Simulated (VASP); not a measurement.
# GaAs in VASP: a series of runs

The runs below take GaAs through single point, with PBE.

All numbers are computed with VASP 6.6.1; they aren't measurements. Logs are shortened: lines on timing, memory, paths and dates and some standing lists are left out, and cuts for length are marked.

## Step 1: The cell of the first run

The cell holds a slab with vacuum, 4 atoms: a = 4.062 Å, b = 5.745 Å, c = 13.524 Å, α = 90.00°, β = 90.00°, γ = 90.00°.

## Step 2: Single point, PBE

INCAR

```
SYSTEM = GaAs
  PREC = Accurate
  ENCUT = 520
  EDIFF = 1E-6
  ISMEAR = -1
  SIGMA = 0.02
  LREAL = .FALSE.
  LASPH = .TRUE.
  NELM = 80
  ALGO = Normal
  ISIF = 2
  LWAVE = .FALSE.
  LCHARG = .FALSE.
  LDIPOL = .TRUE.
  IDIPOL = 3
  DIPOL = 0.5 0.5 0.500
  GGA = PE
  NBANDS = 26
```

KPOINTS

```
regular mesh
0
G
  8 5 1
  0 0 0
```

POSCAR

```
GaAs
1.0
    4.0620561046      0.0000000000      0.0000000000
    0.0000000000      5.7446148342      0.0000000000
    0.0000000000      0.0000000000     13.5245000000
Ga As
2 2
Direct
    0.0000000000      0.8377990090      0.4785791581
    0.5000000000      0.3378020738      0.5214231080
    0.5000000000      0.6621985434      0.4066680218
    0.0000000000      0.1622003738      0.5933319782
```

Potentials or basis: VASP PAW PBE potentials, release 64 (Ga_d, As).

The run is started by

```console
$ cat potpaw_PBE.64/Ga_d/POTCAR potpaw_PBE.64/As/POTCAR > POTCAR
$ mpirun -np 1 vasp_std > vasp.out
```

OUTCAR:

```text
SYSTEM = GaAs
   PREC = Accurate
   ENCUT = 520
   EDIFF = 1E-6
   ISMEAR = -1
   LREAL = .FALSE.
   LASPH = .TRUE.
   NELM = 80
   ISIF = 2
   GGA = PE

 ion  position               nearest neighbor table
   1  0.000  0.838  0.479-   4 2.43   3 2.47   3 2.47
   2  0.500  0.338  0.521-   3 2.43   4 2.47   4 2.47
   3  0.500  0.662  0.407-   2 2.43   1 2.47   1 2.47
   4  0.000  0.162  0.593-   1 2.43   2 2.47   2 2.47

  LATTYP: Found a simple orthorhombic cell.
 ALAT       =     4.0620561046
 B/A-ratio  =     1.4142135624
 C/A-ratio  =     3.3294714922

  Lattice vectors:

 A1 = (   4.0620561046,   0.0000000000,   0.0000000000)
 A2 = (   0.0000000000,   5.7446148342,   0.0000000000)
 A3 = (   0.0000000000,   0.0000000000,  13.5245000000)

Analysis of symmetry for initial positions (statically):
=====================================================================
 Subroutine PRICEL returns:
 Original cell was already a primitive cell.

 Routine SETGRP: Setting up the symmetry group for a
 simple orthorhombic supercell.

 Subroutine GETGRP returns: Found  4 space group operations
 (whereof  2 operations were pure point group operations)
 out of a pool of  8 trial point group operations.

The static configuration has the point symmetry C_1h.
 The point group associated with its full space group is C_2v.

Analysis of symmetry for dynamics (positions and initial velocities):
=====================================================================
 Subroutine PRICEL returns:
 Original cell was already a primitive cell.

 Routine SETGRP: Setting up the symmetry group for a
 simple orthorhombic supercell.

 Subroutine GETGRP returns: Found  4 space group operations
 (whereof  2 operations were pure point group operations)
 out of a pool of  8 trial point group operations.

The dynamic configuration has the point symmetry C_1h.
 The point group associated with its full space group is C_2v.

 Subroutine INISYM returns: Found  4 space group operations
 (whereof  2 operations are pure point group operations),
 and found     1 'primitive' translations

----------------------------------------------------------------------------------------

                                     Primitive cell

  volume of cell :     315.5935

  direct lattice vectors                    reciprocal lattice vectors
     4.062056105  0.000000000  0.000000000     0.246180745  0.000000000  0.000000000
     0.000000000  5.744614834  0.000000000     0.000000000  0.174076075  0.000000000
     0.000000000  0.000000000 13.524500000     0.000000000  0.000000000  0.073939887

  length of vectors
     4.062056105  5.744614834 13.524500000     0.246180745  0.174076075  0.073939887

  position of ions in fractional coordinates (direct lattice)
     0.000000000  0.837799009  0.478579158
     0.500000000  0.337802074  0.521423108
     0.500000000  0.662198543  0.406668022
     0.000000000  0.162200374  0.593331978

  ion indices of the primitive-cell ions
   primitive index   ion index
                 1           1
                 2           2
                 3           3
                 4           4

----------------------------------------------------------------------------------------

 KPOINTS: regular mesh

Automatic generation of k-mesh.
 Grid dimensions read from file:
 generate k-points for:    8    5    1

 Generating k-lattice:

  Cartesian coordinates                     Fractional coordinates (reciprocal lattice)
     0.030772593  0.000000000  0.000000000     0.125000000  0.000000000  0.000000000
     0.000000000  0.034815215  0.000000000     0.000000000  0.200000000  0.000000000
     0.000000000  0.000000000  0.073939887     0.000000000  0.000000000  1.000000000

  Length of vectors
     0.030772593  0.034815215  0.073939887

  Shift w.r.t. Gamma in fractional coordinates (k-lattice)
     0.000000000  0.000000000  0.000000000

 Subroutine IBZKPT returns following result:
 ===========================================

 Found     15 irreducible k-points:

 Following reciprocal coordinates:
            Coordinates               Weight
  0.000000  0.000000  0.000000      1.000000
  0.125000  0.000000  0.000000      2.000000
  0.250000  0.000000  0.000000      2.000000
  0.375000  0.000000  0.000000      2.000000
  0.500000  0.000000  0.000000      1.000000
  0.000000  0.200000  0.000000      2.000000
  0.125000  0.200000  0.000000      4.000000
  0.250000  0.200000  0.000000      4.000000
  0.375000  0.200000  0.000000      4.000000
  0.500000  0.200000  0.000000      2.000000
  0.000000  0.400000  0.000000      2.000000
  0.125000  0.400000  0.000000      4.000000
  0.250000  0.400000  0.000000      4.000000
  0.375000  0.400000  0.000000      4.000000
  0.500000  0.400000  0.000000      2.000000
   k-points           NKPTS =     15   k-points in BZ     NKDIM =     15   number of bands    NBANDS=     26
   number of dos      NEDOS =    301   number of ions     NIONS =      4
   total plane-waves  NPLWV = 155520
   dimension x,y,z NGX =    30 NGY =   48 NGZ =  108
   dimension x,y,z NGXF=    60 NGYF=   96 NGZF=  216
   ions per type =               2   2
   NGX,Y,Z   is equivalent  to a cutoff of  12.28, 13.89, 13.28 a.u.
   NGXF,Y,Z  is equivalent  to a cutoff of  24.56, 27.78, 26.55 a.u.
 SYSTEM =  GaAs
   PREC   = accura    normal or accurate (medium, high low for compatibility)
   ISTART =      0    job   : 0-new  1-cont  2-samecut
   ICHARG =      2    charge: 1-file 2-atom 10-const
   ISPIN  =      1    spin polarized calculation?
   LNONCOLLINEAR =      F non collinear calculations
   LSORBIT =      F    spin-orbit coupling
   LASPH  =      T    aspherical Exc in radial PAW
   ENCUT  =  520.0 eV  38.22 Ry    6.18 a.u.   7.55 10.68 25.15*2*pi/ulx,y,z
   NELM   =     80;   NELMIN=  2; NELMDL= -5     # of ELM steps
   EDIFF  = 0.1E-05   stopping-criterion for ELM
   LREAL  =      F    real-space projection
   EDIFFG = 0.1E-04   stopping-criterion for IOM
   NSW    =      0    number of steps for IOM
   IBRION =     -1    ionic relax: 0-MD 1-quasi-New 2-CG
   NFREE  =      0    steps in history (QN), initial steepest desc. (CG)
   ISIF   =      2    stress and relaxation
   ISYM   =      2    0-nonsym 1-usesym 2-fastsym
   POTIM  = 0.5000    time-step for ionic-motion
   TEBEG  =    0.0;   TEEND  =   0.0 temperature during run
   PSTRESS=    0.0 pullay stress
   NELECT =      36.0000    total number of electrons
   NUPDOWN=      -1.0000    fix difference up-down
   EMIN   =  10.00;   EMAX   =-10.00  energy-range for DOS
   EFERMI =   0.00;   METHOD = LEGACY
   ISMEAR =    -1;   SIGMA  =   0.02  broadening in eV -4-tet -1-fermi 0-gaus
   EFERMI_NEDOS =   21; number of points for ismear=-14 and -15
   IALGO  =     38    algorithm
   IMIX   =      4    mixing-type and parameters
     AMIX     =   0.40;   BMIX     =  1.00
     AMIX_MAG =   1.60;   BMIX_MAG =  1.00
  volume/ion in A,a.u.               =      78.90       532.43
  Fermi-wavevector in a.u.,A,eV,Ry     =   0.793962  1.500370  8.576779  0.630375
  Thomas-Fermi vector in A             =   1.900001
   LORBIT       =      0    0 simple, 1 ext, 2 COOP (PROOUT), +10 PAW based schemes
   GGA     = PE    functional components
   LHFCALC =     F    Hartree Fock is set to
   AEXX    =    0.0000 exact exchange contribution
   IVDW    =     0    specifies the selected vdW correction
   LEPSILON=     F    determine dielectric tensor
   LRPA    =     F    only Hartree local field effects (RPA)
 non-spin polarized calculation
  energy-cutoff  :      520.00
  volume of cell :      315.59
 maximum number of plane-waves:      8533
   NGX = 15   NGY = 21   NGZ = 51

 dipolmoment           0.000000      0.000000     -0.000000 electrons x Angstroem

 number of electron      36.0000006 magnetization

 dipolmoment           0.000000      0.000000      0.000175 electrons x Angstroem

 Free energy of the ion-electron system (eV)
  ---------------------------------------------------
  ext. energy  EPLUGINS =         0.00000000
  ---------------------------------------------------
  free energy    TOTEN  =       -15.27468505 eV

  energy without entropy =      -15.27468505  energy(sigma->0) =      -15.27468505

 E-fermi :  -2.2633     XC(G=0):  -3.8242

 val. band max:       -2.6675320650   @ k =   0.0000   0.0000   0.0000
 cond. band min:      -1.1654484615   @ k =   0.0000   0.4000   0.0000
 fundamental gap:      1.5020836035
 Fermi energy:        -2.2633189460

 k-point     1 :       0.0000    0.0000    0.0000
  band No.  band energies     occupation
      1     -17.2756      2.00000
      2     -17.2079      2.00000
      3     -17.1517      2.00000
      4     -17.1425      2.00000
      5     -17.1315      2.00000
      6     -17.1190      2.00000
[... 18 lines left out ...]
     25       2.8311      0.00000
     26       2.9295      0.00000

 k-point     2 :       0.1250    0.0000    0.0000
  band No.  band energies     occupation
      1     -17.2716      2.00000
      2     -17.2043      2.00000
      3     -17.1510      2.00000
      4     -17.1416      2.00000
      5     -17.1333      2.00000
      6     -17.1226      2.00000
[... 18 lines left out ...]
     25       2.7647      0.00000
     26       3.1002      0.00000

 k-point     3 :       0.2500    0.0000    0.0000
  band No.  band energies     occupation
      1     -17.2605      2.00000
      2     -17.1995      2.00000
      3     -17.1494      2.00000
      4     -17.1386      2.00000
      5     -17.1368      2.00000
      6     -17.1301      2.00000
[... 18 lines left out ...]
     25       3.2236      0.00000
     26       3.6982      0.00000

 k-point     4 :       0.3750    0.0000    0.0000
  band No.  band energies     occupation
      1     -17.2441      2.00000
      2     -17.2063      2.00000
      3     -17.1469      2.00000
      4     -17.1374      2.00000
      5     -17.1354      2.00000
      6     -17.1340      2.00000
[... 18 lines left out ...]
     25       3.8142      0.00000
     26       3.9904      0.00000

 k-point     5 :       0.5000    0.0000    0.0000
  band No.  band energies     occupation
      1     -17.2245      2.00000
      2     -17.2244      2.00000
      3     -17.1430      2.00000
      4     -17.1430      2.00000
      5     -17.1306      2.00000
      6     -17.1306      2.00000
[... 18 lines left out ...]
     25       4.0432      0.00000
     26       4.0439      0.00000

 k-point     6 :       0.0000    0.2000    0.0000
  band No.  band energies     occupation
      1     -17.2701      2.00000
      2     -17.2157      2.00000
      3     -17.1491      2.00000
      4     -17.1388      2.00000
      5     -17.1346      2.00000
      6     -17.1164      2.00000
[... 166 lines left out ...]
 k-point    12 :       0.1250    0.4000    0.0000
  band No.  band energies     occupation
      1     -17.2519      2.00000
      2     -17.2318      2.00000
      3     -17.1464      2.00000
      4     -17.1410      2.00000
      5     -17.1288      2.00000
      6     -17.1223      2.00000
[... 18 lines left out ...]
     25       2.7427      0.00000
     26       3.0008      0.00000

 k-point    13 :       0.2500    0.4000    0.0000
  band No.  band energies     occupation
      1     -17.2446      2.00000
      2     -17.2270      2.00000
      3     -17.1520      2.00000
      4     -17.1475      2.00000
      5     -17.1275      2.00000
      6     -17.1247      2.00000
[... 18 lines left out ...]
     25       3.3529      0.00000
     26       3.3601      0.00000

 k-point    14 :       0.3750    0.4000    0.0000
  band No.  band energies     occupation
      1     -17.2362      2.00000
      2     -17.2253      2.00000
      3     -17.1559      2.00000
      4     -17.1535      2.00000
      5     -17.1292      2.00000
      6     -17.1291      2.00000
[... 18 lines left out ...]
     25       3.9089      0.00000
     26       4.0821      0.00000

 k-point    15 :       0.5000    0.4000    0.0000
  band No.  band energies     occupation
      1     -17.2291      2.00000
      2     -17.2291      2.00000
      3     -17.1565      2.00000
      4     -17.1565      2.00000
      5     -17.1310      2.00000
      6     -17.1310      2.00000
[... 18 lines left out ...]
     25       4.3434      0.00000
     26       4.3438      0.00000

------------------------ aborting loop because EDIFF is reached ----------------------------------------

 vacuum level on the upper side and lower side of the slab       (xc-potential included)        -0.221        -0.222

  FORCE on cell =-STRESS in cart. coord.  units (eV):
  Direction    XX          YY          ZZ          XY          YZ          ZX
  --------------------------------------------------------------------------------------
  -------------------------------------------------------------------------------------
  Total       -2.0368150      0.1358748      0.0666871      0.0000000      0.0000000      0.0000000
  in kB      -10.3403233      0.6897973      0.3385511      0.0000000      0.0000000      0.0000000
  external PRESSURE =      -3.1039916 kB  Pullay stress =       0.0000000 kB

 VOLUME and BASIS-vectors are now :
 -----------------------------------------------------------------------------
  energy-cutoff  :      520.00
  volume of cell :      315.59
      direct lattice vectors                 reciprocal lattice vectors
     4.062056105  0.000000000  0.000000000     0.246180745  0.000000000  0.000000000
     0.000000000  5.744614834  0.000000000     0.000000000  0.174076075  0.000000000
     0.000000000  0.000000000 13.524500000     0.000000000  0.000000000  0.073939887

 POSITION                                       TOTAL-FORCE (eV/Angst)
 -----------------------------------------------------------------------------------
      0.00000      4.81283      6.47254         0.000000     -0.000632      0.002041
      2.03103      1.94054      7.05199         0.000000     -0.000632     -0.002041
      2.03103      3.80408      5.49998         0.000000      0.000632     -0.028825
      0.00000      0.93178      8.02452         0.000000      0.000632      0.028825
 -----------------------------------------------------------------------------------
    total drift:                                0.000000      0.003642      0.014941

  FREE ENERGIE OF THE ION-ELECTRON SYSTEM (eV)
  ---------------------------------------------------
  free  energy   TOTEN  =       -15.2746850541 eV

  energy  without entropy=      -15.2746850541  energy(sigma->0) =      -15.27468505

 vacuum level on the upper side and lower side of the slab         2.351         2.349
```

Wall time 86 s (1 thread of Intel Xeon 6975P-C (Granite Rapids), shared host); peak memory 0.42 GiB.

Results:

```yaml
Free_energy: -15.2747 eV
Largest_force: 0.029 eV/Å
Band_gap_on_the_k_mesh: 1.50 eV (least direct gap 1.73 eV)
```

Forces in eV/Å, atoms in the order of the input:
```
Ga   0.000 -0.001  0.002
Ga   0.000 -0.001 -0.002
As   0.000  0.001 -0.029
As   0.000  0.001  0.029
```

Levels at points of the mesh, in eV from the valence-band top:
| k point | band 15 | band 16 | band 17 | band 18 | band 19 | band 20 | band 21 | band 22 |
| --- | --- | --- | --- | --- | --- | --- | --- | --- |
| (0.00, 0.00, 0.00) | -1.68 | -1.52 | -1.06 | 0.00 | 1.73 | 1.99 | 2.50 | 4.32 |
| (0.50, 0.00, 0.00) | -2.13 | -2.13 | -0.79 | -0.79 | 1.74 | 1.74 | 3.08 | 3.08 |

(Continued in part 2 of 2.)
